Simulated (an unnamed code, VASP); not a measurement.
# One calculation of Hf2SiO4, two programs

```xyz
14
Lattice="0.0000 4.3385 4.3385 4.3385 0.0000 4.3385 4.3385 4.3385 0.0000" Properties=species:S:1:pos:R:3 pbc="T T T"
Hf    5.4231    3.2539    3.2539
Hf    3.2539    5.4231    3.2539
Hf    3.2539    3.2539    5.4231
Hf    5.4231    5.4231    5.4231
Si    2.1692    2.1692    2.1692
Si    0.0000    0.0000    0.0000
O     5.5559    5.5559    3.1211
O     5.5559    3.1211    5.5559
O     3.1211    5.5559    5.5559
O     3.1211    3.1211    3.1211
O     7.7251    5.2904    5.2904
O     5.2904    7.7251    5.2904
O     5.2904    5.2904    7.7251
O     7.7251    7.7251    7.7251
```

Alike in both runs: task relaxation of cell and atoms; functional PBE; k mesh 6 × 6 × 6; occupations gaussian, width 0.1 eV; no spin polarisation.

|  | VASP | unnamed code |
| --- | --- | --- |
| version | VASP 6.6.1 | unnamed code |
| potentials or method | VASP PAW PBE potentials, release 64 (Hf_pv, Si, O) | scalar-relativistic, plane waves, PAW |
| plane-wave cutoff (eV) | 600 | 420 |
| valence electrons in the cell | 96 | 160 |

```tsv
	VASP	unnamed code	unnamed code less VASP
gap on the k mesh at the Fermi level, each at its own relaxed structure (eV)	none	none	-
relaxed volume (Å³/atom)	11.51	11.63	+0.123
relaxed length of the cell vector where the two differ most in proportion (Å)	6.107	6.129	+0.0216
```

A gap of «none» marks a metal or a gap that the smearing closes. VASP's potentials hold 96 valence electrons a cell and the unnamed code's 160, so a difference there can come from the potentials and not from the codes.

Spin-orbit coupling is off throughout.

Run times:

- unnamed code: 111 s of wall time on 1 thread of an Intel Xeon at 2.5 GHz (Skylake/Cascade Lake), started by `dft run input.yaml --threads 1 --pin off --max-ram 2560MiB --backend cpu --events-out ev --progress --plain --runs-dir out`.

Each time is that of a single run on a shared host, so it is rough. The unnamed code's time covers its whole relaxation, of 4 steps. The unnamed code was a development build.
